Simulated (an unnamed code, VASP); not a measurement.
# One calculation of Mo3N2, two programs

```xyz
5
Lattice="4.0310 0.0000 0.0000 0.0000 4.0310 0.0000 0.0000 0.0000 4.0310" Properties=species:S:1:pos:R:3 pbc="T T T"
Mo    2.0155    0.0000    0.0000
Mo    0.0000    2.0155    0.0000
Mo    0.0000    0.0000    2.0155
N     2.0155    2.0155    2.0155
N     0.0000    0.0000    0.0000
```

Change from the starting cell: species swapped into the Tl2F3 type (Pm-3m, No. 221).

Alike in both runs: functional PBE; k mesh 10 × 10 × 10; occupations gaussian, width 0.1 eV; no spin polarisation.

The unnamed code relaxed the structure, and its values are those at the end. VASP's run is a single point on that final structure, the one shown.

|  | VASP | unnamed code |
| --- | --- | --- |
| version | VASP 6.6.1 | unnamed code |
| potentials or method | VASP PAW PBE potentials, release 64 (Mo_sv, N) | scalar-relativistic, plane waves, PAW |
| plane-wave cutoff (eV) | 520 | 420 |
| valence electrons in the cell | 52 | 52 |

VASP gave:

| Quantity | Value |
| --- | --- |
| gap on the k mesh at the Fermi level (eV) | none |
| pressure (GPa) | 0.4 |

Estimate the unnamed code's values.

gap on the k mesh at the Fermi level (eV): none; pressure (GPa): 0.0.

A gap of «none» marks a metal or a gap that the smearing closes. The functional is the same, so the differences come from potentials, cutoffs and numerics.

Time and hardware:

- unnamed code: 26 s of wall time on 1 thread of an Arm Neoverse V2, started by `dft run input.yaml --threads 1 --pin off --max-ram 2560MiB --backend cpu --events-out ev --progress --plain --runs-dir out`.

Each time is that of a single run on a host shared with other jobs, which can slow it. The unnamed code's time covers its whole relaxation, of 4 steps. The unnamed code was a development build. These times show the scale of the cost.
